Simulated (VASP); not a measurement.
Set up this calculation in VASP 6.6.1, as the native input.

* Task: relaxation of cell and atoms
* Functional: PBE
* Potentials or basis: VASP PAW PBE potentials, release 64 (Sr_sv, Tm_3, Si), 4f in core
* Cutoff: 500 eV
* k mesh: 3 × 3 × 4
* Occupations: gaussian, width 0.2 eV
* Spin: no spin polarisation
* Dipole correction: no
* Further INCAR settings: ALGO = Normal; EDIFF = 1e-07; IBRION = 2; EDIFFG = -0.08; NSW = 36; ISIF = 3

The structure of Sr4TmSi lies in POSCAR:

```
Sr4TmSi
1.0
    4.6804212600     -4.7208721900      0.0000000000
    4.6804212600      4.7208721900      0.0000000000
    0.0000000000      0.0000000000      4.1887937000
Sr Tm Si
4 1 1
Direct
    0.7958980100      0.2041019900      0.5000000000
    0.3072359900      0.3072359900      0.0000000000
    0.6927640100      0.6927640100      0.0000000000
    0.2041019900      0.7958980100      0.5000000000
    0.5000000000      0.5000000000      0.5000000000
    0.0000000000      0.0000000000      0.0000000000
```

The cell was generated, and may not be a known phase.

One way to write it, as run:

INCAR

```
PREC     = Accurate       # precision mode
ENCUT    = 500            # plane-wave cutoff, eV
EDIFF    = 1E-7           # SCF threshold, eV
ISMEAR   = 0              # smearing method
SIGMA    = 0.2            # smearing width, eV
LREAL    = F              # projectors in reciprocal space
LASPH    = T              # aspherical terms in the spheres
NELM     = 200            # most SCF steps
ALGO     = Normal         # electronic algorithm
ISIF     = 3              # what is computed and relaxed
LWAVE    = F              # write WAVECAR
LCHARG   = F              # write CHGCAR
GGA      = PE             # functional
IBRION   = 2              # ionic algorithm
NSW      = 36             # ionic steps
EDIFFG   = -0.08          # ionic threshold
GGA_COMPAT= F            
NELMIN   = 4            
LMAXMIX  = 6              # l up to which the mixer works
```

KPOINTS

```
regular mesh
0
Gamma
  3 3 4
```

Potentials or basis: VASP PAW PBE potentials, release 64 (Sr_sv, Tm_3, Si), 4f in core.

Run with:

```sh
$ cat potpaw_PBE.64/Sr_sv/POTCAR potpaw_PBE.64/Tm_3/POTCAR potpaw_PBE.64/Si/POTCAR > POTCAR
$ mpirun -np 1 vasp_std > vasp.out
```

It gave:

```json
{"Relaxed volume": "48.54 Å³/atom", "Relaxed cell": "a = 8.613 Å, b = 8.613 Å, c = 3.933 Å, α = 90.00°, β = 90.00°, γ = 86.62°", "Space group after relaxing (to 0.1 Å)": "Cmmm (No. 65)", "Energy gained by relaxing": "844.4 meV/atom", "Ionic steps": "21", "Pressure after relaxing": "0.0 GPa", "Largest force after relaxing": "0.045 eV/Å", "Band gap on the k mesh": "zero (an odd number of electrons rules out a gap without spin polarisation)"}
```

Caveat: the k points lie up to 0.40 Å⁻¹ apart in the final cell, too coarse for converged energies and pressures of a metal; the volume moved by over 15 % at a fixed basis, so the end points are rough; spin-orbit coupling is left out, which moves the levels of the heavy elements; the 4f electrons are frozen in the core, so they carry no moment and show no levels; the relaxation stopped at a loose force limit of 0.08 eV/Å, so its end isn't a converged minimum.

It took 11 min on 1 thread of AMD EPYC 9R45 96-Core Processor (Zen 5) (shared host), peak memory 0.28 GiB.
